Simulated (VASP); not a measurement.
# Ge (I4_1/amd) in VASP: notebook

Runs on Ge. Level: r2SCAN. Tasks: single point.

All numbers are computed with VASP 6.6.1; they aren't measurements. Logs are shortened: lines on timing, memory, paths and dates and some standing lists are left out, and cuts for length are marked.

**1. The cell of the first run**

Symmetry: I4_1/amd, No. 141, tetragonal system. Conventional cell: a = 5.241 Å, b = 5.241 Å, c = 2.882 Å, α = 90.00°, β = 90.00°, γ = 90.00°. Within 3.6 Å of Ge (site symmetry -4m2) lie 10 Ge at 2.72 to 3.40 Å.

**2. Single point, r2SCAN (19.78 Å³/atom)**

File POSCAR:

```
Ge
1.0
   -2.6202595485      2.6202595485      1.4407874463
    2.6202595485     -2.6202595485      1.4407874463
    2.6202595485      2.6202595485     -1.4407874463
Ge
2
Direct
    0.2500000000      0.7500000000      0.5000000000
    0.5000000000      0.5000000000      0.0000000000
```

File INCAR.step1:

```
SYSTEM = Ge
  ALGO = Normal
  EDIFF = 1E-4
  ENCUT = 520
  GGA = PE
  ISMEAR = 0
  LASPH = .True.
  LCHARG = .False.
  LREAL = .False.
  LWAVE = .True.
  NBANDS = 21
  NELM = 80
  PREC = Accurate
  SIGMA = 0.1
```

File INCAR.step2:

```
SYSTEM = Ge
  ALGO = Normal
  EDIFF = 1E-6
  ENCUT = 520
  ISIF = 2
  ISMEAR = 0
  ISTART = 1
  LASPH = .True.
  LCHARG = .False.
  LMIXTAU = .True.
  LREAL = .False.
  LWAVE = .False.
  METAGGA = R2SCAN
  NBANDS = 21
  NELM = 80
  PREC = Accurate
  SIGMA = 0.1
```

File KPOINTS:

```
k-points
0
Gamma
  16 16 16
  0 0 0
```

Potentials or basis: VASP PAW PBE potentials, release 64 (Ge_d).

Command:

```sh
cat potpaw_PBE.64/Ge_d/POTCAR > POTCAR
cp INCAR.step1 INCAR
mpirun -np 1 vasp_std > vasp.out
cp INCAR.step2 INCAR
mpirun -np 1 vasp_std > vasp.out
```

OUTCAR:

```text
SYSTEM = Ge
   EDIFF = 1E-6
   ENCUT = 520
   ISIF = 2
   ISMEAR = 0
   ISTART = 1
   LASPH = .True.
   LREAL = .False.
   METAGGA = R2SCAN
   NELM = 80
   PREC = Accurate

 ion  position               nearest neighbor table
   1  0.250  0.750  0.500-   2 2.72   2 2.72   2 2.72   2 2.72
   2  0.500  0.500  0.000-   1 2.72   1 2.72   1 2.72   1 2.72

  LATTYP: Found a body centered tetragonal cell.
 ALAT       =     5.2405190970
 C/A-ratio  =     0.5498644007

  Lattice vectors:

 A1 = (  -2.6202595485,   2.6202595485,   1.4407874463)
 A2 = (   2.6202595485,  -2.6202595485,   1.4407874463)
 A3 = (   2.6202595485,   2.6202595485,  -1.4407874463)

Analysis of symmetry for initial positions (statically):
=====================================================================
 Subroutine PRICEL returns:
 Original cell was already a primitive cell.

 Routine SETGRP: Setting up the symmetry group for a
 body centered tetragonal supercell.

 Subroutine GETGRP returns: Found 16 space group operations
 (whereof  8 operations were pure point group operations)
 out of a pool of 16 trial point group operations.

The static configuration has the point symmetry D_2d.
 The point group associated with its full space group is D_4h.

Analysis of symmetry for dynamics (positions and initial velocities):
=====================================================================
 Subroutine PRICEL returns:
 Original cell was already a primitive cell.

 Routine SETGRP: Setting up the symmetry group for a
 body centered tetragonal supercell.

 Subroutine GETGRP returns: Found 16 space group operations
 (whereof  8 operations were pure point group operations)
 out of a pool of 16 trial point group operations.

The dynamic configuration has the point symmetry D_2d.
 The point group associated with its full space group is D_4h.

 Subroutine INISYM returns: Found 16 space group operations
 (whereof  8 operations are pure point group operations),
 and found     1 'primitive' translations

----------------------------------------------------------------------------------------

                                     Primitive cell

  volume of cell :      39.5684

  direct lattice vectors                    reciprocal lattice vectors
    -2.620259548  2.620259548  1.440787446     0.000000000  0.190820791  0.347032452
     2.620259548 -2.620259548  1.440787446     0.190820791  0.000000000  0.347032452
     2.620259548  2.620259548 -1.440787446     0.190820791  0.190820791  0.000000000

  length of vectors
     3.975850685  3.975850685  3.975850685     0.396035474  0.396035474  0.269861351

  position of ions in fractional coordinates (direct lattice)
     0.250000000  0.750000000  0.500000000
     0.500000000  0.500000000  0.000000000

  ion indices of the primitive-cell ions
   primitive index   ion index
                 1           1
                 2           2

----------------------------------------------------------------------------------------

 KPOINTS: k-points

Automatic generation of k-mesh.
 Grid dimensions read from file:
 generate k-points for:   16   16   16

 Generating k-lattice:

  Cartesian coordinates                     Fractional coordinates (reciprocal lattice)
     0.000000000  0.011926299  0.021689528     0.062500000  0.000000000  0.000000000
     0.011926299  0.000000000  0.021689528     0.000000000  0.062500000  0.000000000
     0.011926299  0.011926299  0.000000000     0.000000000  0.000000000  0.062500000

  Length of vectors
     0.024752217  0.024752217  0.016866334

  Shift w.r.t. Gamma in fractional coordinates (k-lattice)
     0.000000000  0.000000000  0.000000000

 Subroutine IBZKPT returns following result:
 ===========================================

 Found    349 irreducible k-points:

 Following reciprocal coordinates:
            Coordinates               Weight
  0.000000  0.000000  0.000000      1.000000
  0.062500  0.000000  0.000000      8.000000
  0.125000  0.000000  0.000000      8.000000
  0.187500  0.000000 -0.000000      8.000000
  0.250000  0.000000  0.000000      8.000000
  0.312500  0.000000  0.000000      8.000000
[... 16 lines left out ...]
 -0.125000  0.062500  0.000000     16.000000
 -0.062500  0.062500  0.000000      4.000000
 [... further k-points ...]
   k-points           NKPTS =    349   k-points in BZ     NKDIM =    349   number of bands    NBANDS=     21
   number of dos      NEDOS =    301   number of ions     NIONS =      2
   total plane-waves  NPLWV =  27000
   dimension x,y,z NGX =    30 NGY =   30 NGZ =   30
   dimension x,y,z NGXF=    60 NGYF=   60 NGZF=   60
   ions per type =               2
   NGX,Y,Z   is equivalent  to a cutoff of  12.54, 12.54, 12.54 a.u.
   NGXF,Y,Z  is equivalent  to a cutoff of  25.09, 25.09, 25.09 a.u.
 SYSTEM =  Ge
   PREC   = accura    normal or accurate (medium, high low for compatibility)
   ISTART =      1    job   : 0-new  1-cont  2-samecut
   ICHARG =      0    charge: 1-file 2-atom 10-const
   ISPIN  =      1    spin polarized calculation?
   LNONCOLLINEAR =      F non collinear calculations
   LSORBIT =      F    spin-orbit coupling
   LASPH  =      T    aspherical Exc in radial PAW
   ENCUT  =  520.0 eV  38.22 Ry    6.18 a.u.   7.39  7.39  7.39*2*pi/ulx,y,z
   NELM   =     80;   NELMIN=  2; NELMDL=  0     # of ELM steps
   EDIFF  = 0.1E-05   stopping-criterion for ELM
   LREAL  =      F    real-space projection
   EDIFFG = 0.1E-04   stopping-criterion for IOM
   NSW    =      0    number of steps for IOM
   IBRION =     -1    ionic relax: 0-MD 1-quasi-New 2-CG
   NFREE  =      0    steps in history (QN), initial steepest desc. (CG)
   ISIF   =      2    stress and relaxation
   ISYM   =      2    0-nonsym 1-usesym 2-fastsym
   POTIM  = 0.5000    time-step for ionic-motion
   TEBEG  =    0.0;   TEEND  =   0.0 temperature during run
   PSTRESS=    0.0 pullay stress
   NELECT =      28.0000    total number of electrons
   NUPDOWN=      -1.0000    fix difference up-down
   EMIN   =  10.00;   EMAX   =-10.00  energy-range for DOS
   EFERMI =   0.00;   METHOD = LEGACY
   ISMEAR =     0;   SIGMA  =   0.10  broadening in eV -4-tet -1-fermi 0-gaus
   EFERMI_NEDOS =   21; number of points for ismear=-14 and -15
   IALGO  =     38    algorithm
   IMIX   =      4    mixing-type and parameters
     AMIX     =   0.40;   BMIX     =  1.00
     AMIX_MAG =   1.60;   BMIX_MAG =  1.00
  volume/ion in A,a.u.               =      19.78       133.51
  Fermi-wavevector in a.u.,A,eV,Ry     =   1.458852  2.756831 28.956600  2.128250
  Thomas-Fermi vector in A             =   2.575488
   LORBIT       =      0    0 simple, 1 ext, 2 COOP (PROOUT), +10 PAW based schemes
   METAGGA = R2SCAN    functional components
   LHFCALC =     F    Hartree Fock is set to
   AEXX    =    0.0000 exact exchange contribution
   IVDW    =     0    specifies the selected vdW correction
   LEPSILON=     F    determine dielectric tensor
   LRPA    =     F    only Hartree local field effects (RPA)
 non-spin polarized calculation
 Gauss-broadening in eV      SIGMA  =   0.10
  energy-cutoff  :      520.00
  volume of cell :       39.57
 maximum number of plane-waves:      1093
 NGX is ok and might be reduce to    30

 number of electron      27.9999999 magnetization

 Free energy of the ion-electron system (eV)
  ---------------------------------------------------
  ext. energy  EPLUGINS =         0.00000000
  ---------------------------------------------------
  free energy    TOTEN  =       -27.00021106 eV

  energy without entropy =      -26.99654795  energy(sigma->0) =      -26.99837950

 E-fermi :   6.0028     XC(G=0): -12.0006

 val. band max:        6.0019735445   @ k =  -0.0625   0.4375   0.0625
 cond. band min:       6.0188059572   @ k =   0.1875   0.0625   0.0000
 fundamental gap:      0.0168324127
 Fermi energy:         6.0027559925

 k-point     1 :       0.0000    0.0000    0.0000
  band No.  band energies     occupation
      1     -19.4634      2.00000
      2     -19.4204      2.00000
      3     -19.3912      2.00000
      4     -19.3907      2.00000
      5     -19.3048      2.00000
      6     -19.3047      2.00000
[... 13 lines left out ...]
     20      17.9087      0.00000
     21      18.7685      0.00000

 k-point     2 :       0.0625    0.0000    0.0000
  band No.  band energies     occupation
      1     -19.4621      2.00000
      2     -19.4161      2.00000
      3     -19.3890      2.00000
      4     -19.3860      2.00000
      5     -19.3083      2.00000
      6     -19.3079      2.00000
[... 13 lines left out ...]
     20      17.9164      0.00000
     21      19.0446      0.00000

 k-point     3 :       0.1250    0.0000    0.0000
  band No.  band energies     occupation
      1     -19.4581      2.00000
      2     -19.4043      2.00000
      3     -19.3841      2.00000
      4     -19.3723      2.00000
      5     -19.3163      2.00000
      6     -19.3126      2.00000
[... 13 lines left out ...]
     20      17.1755      0.00000
     21      17.7920      0.00000

 k-point     4 :       0.1875    0.0000   -0.0000
  band No.  band energies     occupation
      1     -19.4516      2.00000
      2     -19.3885      2.00000
      3     -19.3768      2.00000
      4     -19.3570      2.00000
      5     -19.3263      2.00000
      6     -19.3127      2.00000
[... 13 lines left out ...]
     20      16.0733      0.00000
     21      17.0964      0.00000

 k-point     5 :       0.2500    0.0000    0.0000
  band No.  band energies     occupation
      1     -19.4438      2.00000
      2     -19.3746      2.00000
      3     -19.3692      2.00000
      4     -19.3506      2.00000
      5     -19.3359      2.00000
      6     -19.3123      2.00000
[... 13 lines left out ...]
     20      15.1947      0.00000
     21      17.1439      0.00000
[... 382 lines left out ...]
     20      16.4140      0.00000
     21      17.0249      0.00000

 k-point    22 :      -0.1875    0.0625    0.0000
  band No.  band energies     occupation
      1     -19.4532      2.00000
      2     -19.4058      2.00000
      3     -19.3798      2.00000
      4     -19.3768      2.00000
      5     -19.3158      2.00000
      6     -19.3086      2.00000
[... 13 lines left out ...]
     20      17.3237      0.00000
     21      17.8188      0.00000

 k-point    23 :      -0.1250    0.0625    0.0000
  band No.  band energies     occupation
      1     -19.4585      2.00000
      2     -19.4170      2.00000
      3     -19.3887      2.00000
      4     -19.3857      2.00000
      5     -19.3090      2.00000
      6     -19.3055      2.00000
[... 13 lines left out ...]
     20      18.1285      0.00000
     21      18.8368      0.00000

 k-point    24 :      -0.0625    0.0625    0.0000
  band No.  band energies     occupation
      1     -19.4616      2.00000
      2     -19.4208      2.00000
      3     -19.3925      2.00000
      4     -19.3890      2.00000
      5     -19.3056      2.00000
      6     -19.3036      2.00000
[... 13 lines left out ...]
     20      18.1768      0.00000
     21      18.6773      0.00000

 [... further k-points ...]

------------------------ aborting loop because EDIFF is reached ----------------------------------------

  FORCE on cell =-STRESS in cart. coord.  units (eV):
  Direction    XX          YY          ZZ          XY          YZ          ZX
  --------------------------------------------------------------------------------------
  -------------------------------------------------------------------------------------
  Total       -1.0059457     -1.0059457     -0.9864615      0.0000000     -0.0000000      0.0000000
  in kB      -40.7320798    -40.7320798    -39.9431387      0.0000000     -0.0000000      0.0000000
  external PRESSURE =     -40.4690994 kB  Pullay stress =       0.0000000 kB

 VOLUME and BASIS-vectors are now :
 -----------------------------------------------------------------------------
  energy-cutoff  :      520.00
  volume of cell :       39.57
      direct lattice vectors                 reciprocal lattice vectors
    -2.620259548  2.620259548  1.440787446     0.000000000  0.190820791  0.347032452
     2.620259548 -2.620259548  1.440787446     0.190820791  0.000000000  0.347032452
     2.620259548  2.620259548 -1.440787446     0.190820791  0.190820791  0.000000000

 POSITION                                       TOTAL-FORCE (eV/Angst)
 -----------------------------------------------------------------------------------
      2.62026      0.00000      0.72039        -0.000000      0.000000      0.000000
      0.00000      0.00000      1.44079         0.000000     -0.000000     -0.000000
 -----------------------------------------------------------------------------------
    total drift:                                0.000000     -0.000000      0.000000

  FREE ENERGIE OF THE ION-ELECTRON SYSTEM (eV)
  ---------------------------------------------------
  free  energy   TOTEN  =       -27.0002110553 eV

  energy  without entropy=      -26.9965479527  energy(sigma->0) =      -26.99837950
```

Run time: 10 min. Hardware: 1 thread of AMD EPYC 9R45 (Zen 5), shared host; peak memory 0.31 GiB.

What came out:

| Item | Value |
| --- | --- |
| Free energy | -27.0002 eV |
| Pressure | -4.0 GPa |
| Band gap on the k mesh | zero (bands 14 and 15 overlap by 5.18 eV) |

Stress tensor (GPa, compression positive):
```
-4.07  0.00  0.00
 0.00 -4.07  0.00
 0.00  0.00 -3.99
```

Caveat: the cell stands under tension; the PAW data sets were made with another functional, which shifts forces and pressure a little.

**3. Single point, r2SCAN (20.53 Å³/atom)**

This run uses another cell than the first one, of 20.53 Å³/atom.

File POSCAR:

```
Ge
1.0
   -2.6464975602      2.6464975602      1.4656570601
    2.6464975602     -2.6464975602      1.4656570601
    2.6464975602      2.6464975602     -1.4656570601
Ge
2
Direct
    0.2500000000      0.7500000000      0.5000000000
    0.5000000000      0.5000000000      0.0000000000
```

File INCAR.step1:

```
PREC = Accurate
ENCUT = 520
ISMEAR = 0
SIGMA = 0.1
LREAL = F
LASPH = T
NELM = 80
NBANDS = 21
GGA = PE
ALGO = Normal
EDIFF = 1E-4
LWAVE = T
LCHARG = F
```

File INCAR.step2:

```
PREC = Accurate
ENCUT = 520
EDIFF = 1E-6
ISMEAR = 0
SIGMA = 0.1
LREAL = F
LASPH = T
NELM = 80
ALGO = Normal
ISIF = 2
LWAVE = F
LCHARG = F
METAGGA = R2SCAN
LMIXTAU = T
NBANDS = 21
ISTART = 1
```

File KPOINTS:

```
Automatic mesh
0
Gamma
  16 16 16
```

Potentials or basis: VASP PAW PBE potentials, release 64 (Ge_d).

Command:

```sh
cat potpaw_PBE.64/Ge_d/POTCAR > POTCAR
cp INCAR.step1 INCAR
mpirun -np 1 vasp_std > vasp.out
cp INCAR.step2 INCAR
mpirun -np 1 vasp_std > vasp.out
```

It took 10 min on 1 thread of AMD EPYC 9R45 (Zen 5), shared host; peak memory 0.32 GiB.

The run converged. Its results:

```yaml
Free_energy: -26.9539 eV
Pressure: -6.0 GPa
Band_gap_on_the_k_mesh: zero (bands 14 and 15 overlap by 4.99 eV)
```

Levels at points of the mesh, in eV from the Fermi level:
```tsv
k point	band 12	band 13	band 14	band 15	band 16	band 17
(0.00, 0.00, 0.00)	-4.29	-2.19	-2.19	4.01	7.38	7.39
(0.50, 0.00, 0.00)	-6.39	-2.75	-1.89	-1.42	2.87	3.39
(0.50, 0.50, 0.00)	-10.42	0.67	0.67	2.06	2.06	6.95
(0.50, 0.50, 0.50)	-8.90	-5.51	-5.51	5.61	5.61	10.62
```

Caveat: the cell stands under tension; the PAW data sets were made with another functional, which shifts forces and pressure a little.
